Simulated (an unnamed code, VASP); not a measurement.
Two plane-wave programs on CoO

```
Co O
1.0
     3.08113    0.00000    0.00000
     0.00000    4.20139    0.00000
    -2.87771    0.00000    3.07857
Co O
2 2
Cartesian
  -0.7194 1.0585 0.7696
  -2.1583 3.1428 2.3089
  -2.1583 1.0478 2.3089
  -0.7194 3.1536 0.7696
```

Alike in both runs: task single point; functional PBE; k mesh 12 × 6 × 9; occupations fermi-dirac, width 0.05 eV; collinear spin.

|  | VASP | unnamed code |
| --- | --- | --- |
| version | VASP 6.6.1 | unnamed code |
| potentials or method | VASP PAW PBE potentials, release 64 (Co, O) | unnamed-code PAW |
| plane-wave cutoff (eV) | 520 | 420 |
| valence electrons in the cell | 30 | 46 |

VASP gave:

```
gap on the k mesh at the Fermi level (eV)                     : none
pressure (GPa)                                                : -5.9
traceless stress, the component that is largest in VASP (GPa) : -0.52
rms of the force components (eV/Å)                            : 0.013
net moment per atom (μB)                                      : 1.45
size of the moment on the site where the two differ most (μB) : 2.55
```

What did the unnamed code give for the same quantities?

gap on the k mesh at the Fermi level (eV): none; pressure (GPa): -5.5; traceless stress, the component that is largest in VASP (GPa): -0.57; rms of the force components (eV/Å): 0.014; net moment per atom (μB): 1.46; size of the moment on the site where the two differ most (μB): 2.47.

Site moments also hang on the region over which each program counts them. Atom by atom the forces differ by 0.001 eV/Å (rms over components). A gap of «none» marks a metal or a gap that the smearing closes. VASP's potentials hold 30 valence electrons a cell and the unnamed code's 46, so a difference there can come from the potentials and not from the codes.

Cost of the runs:

|  | VASP | unnamed code |
| --- | --- | --- |
| wall time | not given | 31 s |
| run on | 1 core | 2 threads |
| processor | Intel Xeon 6975P-C (Granite Rapids) | Intel Xeon at 2.7 GHz |
| launch command | `mpirun -np 1 vasp_std > vasp.out` | `dft run input.yaml --threads 2 --pin off --max-ram 5120MiB --backend cpu --events-out ev --progress --plain --runs-dir out` |

Each run was timed once on a host shared with other jobs, which can slow it. A run may also have computed things that aren't shown. The unnamed code was a development build. These times show the scale of the cost.
